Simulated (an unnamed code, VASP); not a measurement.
One calculation of Cs, two programs

```xyz
4
Lattice="5.3666 0.0000 0.0000 -2.6833 4.6476 0.0000 0.0000 0.0000 17.8092" Properties=species:S:1:pos:R:3 pbc="T T T"
Cs    0.0000    0.0000    0.0000
Cs    0.0000    3.0984    4.4523
Cs    0.0000    0.0000    8.9046
Cs    2.6833    1.5492   13.3569
```

Change from the starting cell: strain along c alone, the other axes held, atoms relaxed: +1.5 %.

Alike in both runs: task single point; functional PBEsol; k mesh 12 × 12 × 4; occupations gaussian, width 0.1 eV; no spin polarisation.

|  | VASP | unnamed code |
| --- | --- | --- |
| version | VASP 6.6.1 | unnamed code |
| potentials or method | VASP PAW PBE potentials, release 64 (Cs_sv) | scalar-relativistic, plane waves, PAW |
| plane-wave cutoff (eV) | 520 | 420 |
| valence electrons in the cell | 36 | 36 |

```tsv
	VASP	unnamed code	unnamed code less VASP
gap on the k mesh at the Fermi level (eV)	none	none	-
pressure (GPa)	0.0	0.0	+0.01
```

VASP's potentials were made for PBE, not for PBEsol. A gap of «none» marks a metal or a gap that the smearing closes. The functional is the same, so the differences come from potentials, cutoffs and numerics.

Neither program's run includes spin-orbit coupling.

Run times:

- unnamed code: 33 s of wall time on 1 thread of an Arm Neoverse V1, started by `dft run input.yaml --threads 1 --pin off --max-ram 2560MiB --backend cpu --events-out ev --progress --plain --runs-dir out`.

Each run was timed once on a shared host, so it is rough. A time includes anything else that the run computed. The unnamed code was a development build. These times show the scale of the cost.
